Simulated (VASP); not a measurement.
Input of a VASP 6.6.1 run:

INCAR

```
PREC = Accurate
ENCUT = 520
EDIFF = 1E-6
ISMEAR = 0
SIGMA = 0.05
LREAL = Auto
LASPH = T
NELM = 120
ALGO = Normal
ISIF = 2
LWAVE = F
LCHARG = F
GGA = PE
NBANDS = 92
GGA_COMPAT = F
NELMDL = -8
```

KPOINTS

```
regular mesh
0
Gamma
  1 1 1
```

Contents of POSCAR:

```
B16CN16O
1.0
   10.0400000000      0.0000000000      0.0000000000
   -5.0200000000      8.6948950000      0.0000000000
    0.0000000000      0.0000000000     11.0000000000
B N C O
16 16 1 1
Direct
    0.0000164875      0.0003405447      0.0805173636
    0.0000071611      0.2503892226      0.0807893636
   -0.0000080812      0.5003830409      0.0807357273
   -0.0000034101      0.7503477615      0.0805371818
    0.2500052050      0.0003490554      0.0806809091
    0.2500085948      0.2503608152      0.0806870000
    0.2499821133      0.5003660194      0.0807938182
    0.2499824449      0.7503640930      0.0807902727
    0.4999990806      0.0003728625      0.0808318182
    0.5000222763      0.2503650705      0.0806960909
    0.5000286465      0.5003558985      0.0805512727
    0.4999755897      0.7503591475      0.0808135455
    0.7500163863      0.0003985097      0.0808071818
    0.7500105938      0.2503899127      0.0807988182
    0.7500309492      0.5003776354      0.0805660000
    0.7500636468      0.7503221143      0.0804910000
    0.1666791886      0.0837006082      0.0806200909
    0.1666731539      0.3337002920      0.0807661818
    0.1666724444      0.5837006657      0.0807915455
    0.1666733161      0.8336986243      0.0806702727
    0.4166755176      0.0836978480      0.0807536364
    0.4166729679      0.3336945415      0.0806425455
    0.4166759572      0.5837003207      0.0808032727
    0.4166751860      0.8336997744      0.0808609091
    0.6666735985      0.0836981930      0.0808648182
    0.6666747055      0.3337004070      0.0806956364
    0.6666645602      0.5836892797      0.0802690909
    0.6666838018      0.8336901136      0.0809333636
    0.9166731960      0.0836973880      0.0807856364
    0.9166726447      0.3337008670      0.0807961818
    0.9166737772      0.5836997457      0.0805266364
    0.9166863221      0.8337098953      0.0801920000
    0.7412605436      0.7606348323      0.4154008182
    0.6813195106      0.8115149177      0.4698128182
```

Potentials or basis: VASP PAW PBE potentials, release 64 (B, N, C, O).

The run is started by

```sh
$ cat potpaw_PBE.64/B/POTCAR potpaw_PBE.64/N/POTCAR potpaw_PBE.64/C/POTCAR potpaw_PBE.64/O/POTCAR > POTCAR
$ mpirun -np 1 vasp_gam > vasp.out
```

Problem. Estimate the largest force.

Solution. 0.944 eV/Å.

Problem. Predict the band gap on the k mesh.

Solution. 4.60 eV.

Forces in eV/Å, atoms in the order of the input:
```
B   -0.001 -0.007  0.000
B    0.001 -0.005  0.001
B   -0.001  0.000  0.000
B   -0.006  0.002  0.000
B   -0.001 -0.001  0.000
B    0.002 -0.001  0.000
B    0.005  0.000  0.001
B    0.003  0.000  0.001
B    0.003 -0.002  0.001
B    0.000  0.001  0.000
B    0.005  0.004  0.000
B    0.008  0.001  0.002
B    0.002 -0.008  0.002
B    0.000 -0.003  0.001
B   -0.006  0.004  0.000
B   -0.004  0.001  0.004
N    0.001  0.002  0.000
N   -0.001  0.001  0.000
N   -0.001  0.001  0.000
N    0.001  0.001  0.000
N    0.000  0.001  0.000
N   -0.001 -0.001  0.000
N   -0.004 -0.001  0.000
N   -0.003  0.001 -0.001
N   -0.002  0.004 -0.001
N    0.001 -0.001  0.000
N    0.002 -0.003 -0.002
N   -0.002  0.002 -0.001
N    0.000  0.005  0.000
N    0.000  0.002  0.000
N    0.003 -0.001 -0.001
N    0.004  0.001 -0.002
C    0.706 -0.368 -0.497
O   -0.714  0.369  0.496
```

Caveat: the k points lie up to 0.72 Å⁻¹ apart; there is no dipole correction, which matters where the two faces differ.

Time and hardware: the PBE single point behind this (34 atoms in its input) needed 3.6 min of wall time on one MPI rank of AMD EPYC 7R43 (Zen 3). The host was shared with other jobs.
